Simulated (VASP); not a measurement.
A run of VASP 6.6.1 is set up as follows.

INCAR

```
PREC = Accurate ; ENCUT = 520
EDIFF = 1E-7 ; ISMEAR = -1
SIGMA = 0.05 ; LREAL = False
LASPH = True ; NELM = 100
ALGO = Normal ; ISIF = 2
LWAVE = False ; LCHARG = False
GGA = PE ; NBANDS = 43
```

Contents of KPOINTS:

```
Automatic mesh
0
Gamma
  3 3 9
```

POSCAR

```
ZnCl3
1.0
    9.6731804283      0.0000000000      0.0000000000
   -4.8365902141      8.3772199863      0.0000000000
    0.0000000000      0.0000000000      2.8702318688
Zn Cl
2 6
Direct
    0.6666666667      0.3333333333      0.7500000000
    0.3333333333      0.6666666667      0.2500000000
    0.1625209900      0.4434850000      0.7500000000
    0.8374790100      0.5565150000      0.2500000000
    0.4434850000      0.2809640100      0.2500000000
    0.2809640100      0.8374790100      0.7500000000
    0.5565150000      0.7190359900      0.7500000000
    0.7190359900      0.1625209900      0.2500000000
```

Potentials or basis: VASP PAW PBE potentials, release 64 (Zn, Cl).

Launch:

```bash
$ cat potpaw_PBE.64/Zn/POTCAR potpaw_PBE.64/Cl/POTCAR > POTCAR
$ mpirun -np 1 vasp_std > vasp.out
```

Predict the pressure.

2.2 GPa.

What does it give for the largest force?

0.265 eV/Å.

What does it give for the band gap on the k mesh?

Zero (bands 33 and 34 overlap by 1.69 eV).

Stress tensor (GPa, compression positive):
```
1.43 0.00 0.00
0.00 1.43 0.00
0.00 0.00 3.70
```

Time and hardware: the PBE single point behind this (8 atoms in its input) took 2.1 min of wall time on one MPI rank of AMD EPYC 9R45 (Zen 5). The host was shared with other jobs.
